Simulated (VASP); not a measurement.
# As (R-3m) in VASP: further runs

Runs on As. Level: PBEsol. Tasks: single point.

Program: VASP 6.6.1. These are calculated values, not measurements. Logs are shortened: lines on timing, memory, paths and dates and some standing lists are left out, and cuts for length are marked.

## Step 1: The cell of the first run

The structure is trigonal, space group R-3m (No. 166). Conventional cell: a = 3.647 Å, b = 3.647 Å, c = 10.457 Å, α = 90.00°, β = 90.00°, γ = 120.00°. Within 3.2 Å of As (site symmetry 3m) lie 6 As at 2.46 to 3.05 Å.

## Step 2: Single point, PBEsol (strain -0.030 along x and y, +0.000 along z)

File INCAR:

```
  ALGO = Normal
  EDIFF = 1E-6
  ENCUT = 520
  GGA = PS
  ISIF = 2
  ISMEAR = 0
  LASPH = T
  LCHARG = F
  LREAL = F
  LWAVE = F
  NBANDS = 12
  NELM = 80
  PREC = Accurate
  SIGMA = 0.15
```

File KPOINTS:

```
k-points
0
Gamma
  18 18 18
```

File POSCAR:

```
As
1.0
    1.8233569738      1.0527156396      3.4857700000
   -1.8233569738      1.0527156396      3.4857700000
    0.0000000000     -2.1054312793      3.4857700000
As
2
Direct
    0.2275400000      0.2275400000      0.2275400000
    0.7724600000      0.7724600000      0.7724600000
```

Potentials or basis: VASP PAW PBE potentials, release 64 (As).

The run is started by

```
$ cat potpaw_PBE.64/As/POTCAR > POTCAR
$ mpirun -np 1 vasp_std > vasp.out
```

OUTCAR:

```text
EDIFF = 1E-6
   ENCUT = 520
   GGA = PS
   ISIF = 2
   ISMEAR = 0
   LASPH = T
   LREAL = F
   NELM = 80
   PREC = Accurate

 ion  position               nearest neighbor table
   1  0.228  0.228  0.228-   2 2.46   2 2.46   2 2.46
   2  0.772  0.772  0.772-   1 2.46   1 2.46   1 2.46

  LATTYP: Found a trigonal (rhomboedric) cell.
 ALAT       =     4.0722761896
 COS(alpha) =     0.5990419377

  Lattice vectors:

 A1 = (   1.8233569738,   1.0527156396,   3.4857700000)
 A2 = (  -1.8233569738,   1.0527156396,   3.4857700000)
 A3 = (   0.0000000000,  -2.1054312793,   3.4857700000)

Analysis of symmetry for initial positions (statically):
=====================================================================
 Subroutine PRICEL returns:
 Original cell was already a primitive cell.

 Routine SETGRP: Setting up the symmetry group for a
 trigonal (rhombohedral) supercell.

 Subroutine GETGRP returns: Found 12 space group operations
 (whereof 12 operations were pure point group operations)
 out of a pool of 12 trial point group operations.

The static configuration has the point symmetry D_3d.

Analysis of symmetry for dynamics (positions and initial velocities):
=====================================================================
 Subroutine PRICEL returns:
 Original cell was already a primitive cell.

 Routine SETGRP: Setting up the symmetry group for a
 trigonal (rhombohedral) supercell.

 Subroutine GETGRP returns: Found 12 space group operations
 (whereof 12 operations were pure point group operations)
 out of a pool of 12 trial point group operations.

The dynamic configuration has the point symmetry D_3d.

 Subroutine INISYM returns: Found 12 space group operations
 (whereof 12 operations are pure point group operations),
 and found     1 'primitive' translations

----------------------------------------------------------------------------------------

                                     Primitive cell

  volume of cell :      40.1451

  direct lattice vectors                    reciprocal lattice vectors
     1.823356974  1.052715640  3.485770000     0.274219479  0.158320690  0.095626887
    -1.823356974  1.052715640  3.485770000    -0.274219479  0.158320690  0.095626887
     0.000000000 -2.105431279  3.485770000     0.000000000 -0.316641380  0.095626887

  length of vectors
     4.072276190  4.072276190  4.072276190     0.330766179  0.330766179  0.330766179

[... 89 lines left out ...]
   TEBEG  =    0.0;   TEEND  =   0.0 temperature during run
   PSTRESS=    0.0 pullay stress
   NELECT =      10.0000    total number of electrons
   NUPDOWN=      -1.0000    fix difference up-down
   EMIN   =  10.00;   EMAX   =-10.00  energy-range for DOS
   EFERMI =   0.00;   METHOD = LEGACY
   ISMEAR =     0;   SIGMA  =   0.15  broadening in eV -4-tet -1-fermi 0-gaus
   EFERMI_NEDOS =   21; number of points for ismear=-14 and -15
   IALGO  =     38    algorithm
   IMIX   =      4    mixing-type and parameters
     AMIX     =   0.40;   BMIX     =  1.00
     AMIX_MAG =   1.60;   BMIX_MAG =  1.00
  volume/ion in A,a.u.               =      20.07       135.46
  Fermi-wavevector in a.u.,A,eV,Ry     =   1.030063  1.946537 14.436195  1.061030
  Thomas-Fermi vector in A             =   2.164142
   LORBIT       =      0    0 simple, 1 ext, 2 COOP (PROOUT), +10 PAW based schemes
   GGA     = PS    functional components
   LHFCALC =     F    Hartree Fock is set to
   AEXX    =    0.0000 exact exchange contribution
   IVDW    =     0    specifies the selected vdW correction
   LEPSILON=     F    determine dielectric tensor
   LRPA    =     F    only Hartree local field effects (RPA)
 non-spin polarized calculation
 Gauss-broadening in eV      SIGMA  =   0.15
  energy-cutoff  :      520.00
  volume of cell :       40.15
 maximum number of plane-waves:      1117
   NGX = 15   NGY = 15   NGZ = 15

 number of electron      10.0000000 magnetization

 number of electron       9.9999999 magnetization

 Free energy of the ion-electron system (eV)
  ---------------------------------------------------
  ext. energy  EPLUGINS =         0.00000000
  ---------------------------------------------------
  free energy    TOTEN  =       -10.13772543 eV

  energy without entropy =      -10.13263913  energy(sigma->0) =      -10.13518228

 E-fermi :   6.2650     XC(G=0): -10.4134

 val. band max:        6.2602944256   @ k =   0.4444   0.4444   0.3889
 cond. band min:       6.2738614763   @ k =   0.5000   0.0556   0.0000
 fundamental gap:      0.0135670508
 Fermi energy:         6.2650211235

 k-point     1 :       0.0000    0.0000    0.0000
  band No.  band energies     occupation
      1      -9.5715      2.00000
      2       0.5880      2.00000
      3       3.1313      2.00000
      4       4.1513      2.00000
      5       4.1513      2.00000
      6       7.9108      0.00000
      7       9.2004      0.00000
      8       9.2004      0.00000
      9      13.0178      0.00000
     10      13.0178      0.00000
     11      13.4418      0.00000
     12      14.9565      0.00000
[... 331 lines left out ...]
 k-point    24 :      -0.2222    0.0556   -0.0000
  band No.  band energies     occupation
      1      -8.6746      2.00000
      2      -1.8829      2.00000
      3       3.0867      2.00000
      4       3.3974      2.00000
      5       4.3415      2.00000
      6       7.2801      0.00000
      7       7.8639      0.00000
      8       8.8118      0.00000
      9      11.8156      0.00000
     10      12.8477      0.00000
     11      14.4881      0.00000
     12      17.7828      0.00000

 [... further k-points ...]

------------------------ aborting loop because EDIFF is reached ----------------------------------------

  FORCE on cell =-STRESS in cart. coord.  units (eV):
  Direction    XX          YY          ZZ          XY          YZ          ZX
  --------------------------------------------------------------------------------------
  -------------------------------------------------------------------------------------
  Total        1.9320592      1.9320592      1.0691894      0.0000000     -0.0000000      0.0000000
  in kB       77.1077907     77.1077907     42.6709654      0.0000000     -0.0000000      0.0000000
  external PRESSURE =      65.6288489 kB  Pullay stress =       0.0000000 kB

 VOLUME and BASIS-vectors are now :
 -----------------------------------------------------------------------------
  energy-cutoff  :      520.00
  volume of cell :       40.15
      direct lattice vectors                 reciprocal lattice vectors
     1.823356974  1.052715640  3.485770000     0.274219479  0.158320690  0.095626887
    -1.823356974  1.052715640  3.485770000    -0.274219479  0.158320690  0.095626887
     0.000000000 -2.105431279  3.485770000     0.000000000 -0.316641380  0.095626887

 POSITION                                       TOTAL-FORCE (eV/Angst)
 -----------------------------------------------------------------------------------
      0.00000     -0.00000      2.37946         0.000000     -0.000000      0.683554
      0.00000     -0.00000      8.07785         0.000000      0.000000     -0.683554
 -----------------------------------------------------------------------------------
    total drift:                               -0.000000      0.000000     -0.000000

  FREE ENERGIE OF THE ION-ELECTRON SYSTEM (eV)
  ---------------------------------------------------
  free  energy   TOTEN  =       -10.1377254281 eV

  energy  without entropy=      -10.1326391288  energy(sigma->0) =      -10.13518228
```

OSZICAR:

```text
N       E                     dE             d eps       ncg     rms          rms(c)
DAV:   1     0.281499189239E+02    0.28150E+02   -0.42469E+03 13920   0.699E+02
DAV:   2    -0.858332168917E+01   -0.36733E+02   -0.34937E+02 18692   0.113E+02
DAV:   3    -0.101736012867E+02   -0.15903E+01   -0.15794E+01 17644   0.238E+01
DAV:   4    -0.101808579392E+02   -0.72567E-02   -0.72560E-02 15628   0.180E+00
DAV:   5    -0.101808735268E+02   -0.15588E-04   -0.15587E-04 17536   0.915E-02    0.381E+00
DAV:   6    -0.101526609101E+02    0.28213E-01   -0.78502E-03 15516   0.476E-01    0.228E+00
DAV:   7    -0.101377130141E+02    0.14948E-01   -0.16180E-02 15564   0.705E-01    0.694E-02
DAV:   8    -0.101377139690E+02   -0.95488E-06   -0.38881E-04 16172   0.120E-01    0.219E-02
DAV:   9    -0.101377258219E+02   -0.11853E-04   -0.24043E-05 17104   0.293E-02    0.128E-02
DAV:  10    -0.101377254281E+02    0.39375E-06   -0.13383E-06 11644   0.659E-03
   1 F= -.10137725E+02 E0= -.10135182E+02  d E =-.508630E-02
```

stdout:

```text
POSCAR found type information on POSCAR As
 POSCAR found :  1 types and       2 ions
 scaLAPACK will be used
 -----------------------------------------------------------------------------
|                                                                             |
|                                                                             |
|     You enforced a specific xc type in the INCAR file but a different       |
|     I HOPE YOU KNOW WHAT YOU ARE DOING!                                     |
|                                                                             |
 -----------------------------------------------------------------------------

 LDA part: xc-table for (Slater+PW92), standard interpolation
 POSCAR, INCAR and KPOINTS ok, starting setup
 FFT: planning ... GRIDC
 FFT: planning ... GRID_SOFT
 FFT: planning ... GRID
 WAVECAR not read
 entering main loop
```

Wall time 1.7 min (1 thread of Intel Xeon 6975P-C (Granite Rapids), shared host); peak memory 0.35 GiB.

What came out:

- Free energy: -10.1377 eV
- Pressure: 6.6 GPa
- Largest force: 0.684 eV/Å
- Band gap on the k mesh: zero (bands 5 and 6 overlap by 0.76 eV)

Forces on the atoms (eV/Å):
```
As   0.000  0.000  0.684
As   0.000  0.000 -0.684
```

Caveat: the cell differs from its parent crystal (strain -0.030 along x and y, +0.000 along z); the cell stands under pressure; the PAW data sets were made with another functional, which shifts forces and pressure a little.

## Step 3: Single point, PBEsol (strain -0.015 along x and y, -0.030 along z)

File INCAR:

```
  PREC = Accurate
  ENCUT = 520
  EDIFF = 1E-6
  ISMEAR = 0
  SIGMA = 0.15
  LREAL = False
  LASPH = True
  NELM = 60
  ALGO = Normal
  ISIF = 2
  LWAVE = False
  LCHARG = True
  GGA = PS
  LELF = True
  LVHAR = True
  NBANDS = 12
```

File KPOINTS:

```
Automatic mesh
0
Gamma
  18 18 18
```

File POSCAR:

```
As
1.0
    1.8515532156      1.0689947475      3.3811969000
   -1.8515532156      1.0689947475      3.3811969000
    0.0000000000     -2.1379894949      3.3811969000
As
2
Direct
    0.2275400000      0.2275400000      0.2275400000
    0.7724600000      0.7724600000      0.7724600000
```

Potentials or basis: VASP PAW PBE potentials, release 64 (As).

The run is started by

```
$ cat potpaw_PBE.64/As/POTCAR > POTCAR
$ mpirun -np 1 vasp_std > vasp.out
```

OUTCAR:

```text
PREC = Accurate
   ENCUT = 520
   EDIFF = 1E-6
   ISMEAR = 0
   LREAL = False
   LASPH = True
   NELM = 60
   ISIF = 2
   GGA = PS

 ion  position               nearest neighbor table
   1  0.228  0.228  0.228-   2 2.47   2 2.47   2 2.47
   2  0.772  0.772  0.772-   1 2.47   1 2.47   1 2.47

  LATTYP: Found a trigonal (rhomboedric) cell.
 ALAT       =     4.0004364208
 COS(alpha) =     0.5715623309

  Lattice vectors:

 A1 = (   1.8515532156,   1.0689947475,   3.3811969000)
 A2 = (  -1.8515532156,   1.0689947475,   3.3811969000)
 A3 = (   0.0000000000,  -2.1379894949,   3.3811969000)

Analysis of symmetry for initial positions (statically):
=====================================================================
 Subroutine PRICEL returns:
 Original cell was already a primitive cell.

 Routine SETGRP: Setting up the symmetry group for a
 trigonal (rhombohedral) supercell.

 Subroutine GETGRP returns: Found 12 space group operations
 (whereof 12 operations were pure point group operations)
 out of a pool of 12 trial point group operations.

The static configuration has the point symmetry D_3d.

Analysis of symmetry for dynamics (positions and initial velocities):
=====================================================================
 Subroutine PRICEL returns:
 Original cell was already a primitive cell.

 Routine SETGRP: Setting up the symmetry group for a
 trigonal (rhombohedral) supercell.

 Subroutine GETGRP returns: Found 12 space group operations
 (whereof 12 operations were pure point group operations)
 out of a pool of 12 trial point group operations.

The dynamic configuration has the point symmetry D_3d.

 Subroutine INISYM returns: Found 12 space group operations
 (whereof 12 operations are pure point group operations),
 and found     1 'primitive' translations

[... 121 lines left out ...]
   AEXX    =    0.0000 exact exchange contribution
   IVDW    =     0    specifies the selected vdW correction
   LEPSILON=     F    determine dielectric tensor
   LRPA    =     F    only Hartree local field effects (RPA)
 non-spin polarized calculation
 Gauss-broadening in eV      SIGMA  =   0.15
  energy-cutoff  :      520.00
  volume of cell :       40.15
 maximum number of plane-waves:      1096
 NGX is ok and might be reduce to    30

 number of electron      10.0000000 magnetization

 Free energy of the ion-electron system (eV)
  ---------------------------------------------------
  ext. energy  EPLUGINS =         0.00000000
  ---------------------------------------------------
  free energy    TOTEN  =       -10.16129833 eV

  energy without entropy =      -10.15846319  energy(sigma->0) =      -10.15988076

 E-fermi :   6.1981     XC(G=0): -10.4183

 val. band max:        6.1891080654   @ k =   0.3333   0.2222   0.2222
 cond. band min:       6.2117090551   @ k =   0.5000   0.0556   0.0556
 fundamental gap:      0.0226009898
 Fermi energy:         6.1981033808

 k-point     1 :       0.0000    0.0000    0.0000
  band No.  band energies     occupation
      1      -9.5322      2.00000
      2       0.7564      2.00000
      3       3.5118      2.00000
      4       3.9248      2.00000
      5       3.9248      2.00000
      6       7.8639      0.00000
      7       9.1839      0.00000
      8       9.1839      0.00000
      9      12.7533      0.00000
     10      12.7533      0.00000
     11      13.3336      0.00000
     12      14.8010      0.00000
[... 331 lines left out ...]
 k-point    24 :      -0.2222    0.0556   -0.0000
  band No.  band energies     occupation
      1      -8.6591      2.00000
      2      -1.9572      2.00000
      3       3.0303      2.00000
      4       3.6790      2.00000
      5       4.5364      2.00000
      6       7.3446      0.00000
      7       7.7656      0.00000
      8       8.7742      0.00000
      9      11.7525      0.00000
     10      12.7648      0.00000
     11      14.1190      0.00000
     12      17.6197      0.00000

 [... further k-points ...]

------------------------ aborting loop because EDIFF is reached ----------------------------------------

  FORCE on cell =-STRESS in cart. coord.  units (eV):
  Direction    XX          YY          ZZ          XY          YZ          ZX
  --------------------------------------------------------------------------------------
  -------------------------------------------------------------------------------------
  Total        1.6316866      1.6316866      1.0915987      0.0000000      0.0000000      0.0000000
  in kB       65.1049258     65.1049258     43.5552078      0.0000000      0.0000000      0.0000000
  external PRESSURE =      57.9216865 kB  Pullay stress =       0.0000000 kB

 VOLUME and BASIS-vectors are now :
 -----------------------------------------------------------------------------
  energy-cutoff  :      520.00
  volume of cell :       40.15
      direct lattice vectors                 reciprocal lattice vectors
     1.851553216  1.068994747  3.381196900     0.270043548  0.155909715  0.098584419
    -1.851553216  1.068994747  3.381196900    -0.270043548  0.155909715  0.098584419
     0.000000000 -2.137989495  3.381196900     0.000000000 -0.311819430  0.098584419

 POSITION                                       TOTAL-FORCE (eV/Angst)
 -----------------------------------------------------------------------------------
      0.00000      0.00000      2.30807         0.000000      0.000000      0.704895
      0.00000      0.00000      7.83552         0.000000     -0.000000     -0.704895
 -----------------------------------------------------------------------------------
    total drift:                               -0.000000      0.000000     -0.000000

  FREE ENERGIE OF THE ION-ELECTRON SYSTEM (eV)
  ---------------------------------------------------
  free  energy   TOTEN  =       -10.1612983285 eV

  energy  without entropy=      -10.1584631942  energy(sigma->0) =      -10.15988076
```

stdout:

```text
POSCAR found type information on POSCAR As
 POSCAR found :  1 types and       2 ions
 scaLAPACK will be used
 -----------------------------------------------------------------------------
|                                                                             |
|                                                                             |
|     You enforced a specific xc type in the INCAR file but a different       |
|     I HOPE YOU KNOW WHAT YOU ARE DOING!                                     |
|                                                                             |
 -----------------------------------------------------------------------------

 LDA part: xc-table for (Slater+PW92), standard interpolation
 POSCAR, INCAR and KPOINTS ok, starting setup
 FFT: planning ... GRIDC
 FFT: planning ... GRID_SOFT
 FFT: planning ... GRID
 WAVECAR not read
 entering main loop
```

Wall time 1.7 min (1 thread of Intel Xeon 6975P-C (Granite Rapids), shared host); peak memory 0.36 GiB.

What came out:

| Property | Result |
| --- | --- |
| Free energy | -10.1613 eV |
| Pressure | 5.8 GPa |
| Largest force | 0.705 eV/Å |
| Band gap on the k mesh | zero (bands 5 and 6 overlap by 0.45 eV) |

Forces in eV/Å, atoms in the order of the input:
```
As   0.000  0.000  0.705
As   0.000  0.000 -0.705
```

Caveat: the cell differs from its parent crystal (strain -0.015 along x and y, -0.030 along z); the cell stands under pressure; the PAW data sets were made with another functional, which shifts forces and pressure a little.

[end of part 1 of 2]

The gap in the log of VASP goes by the Fermi energy; the results here count the filled bands.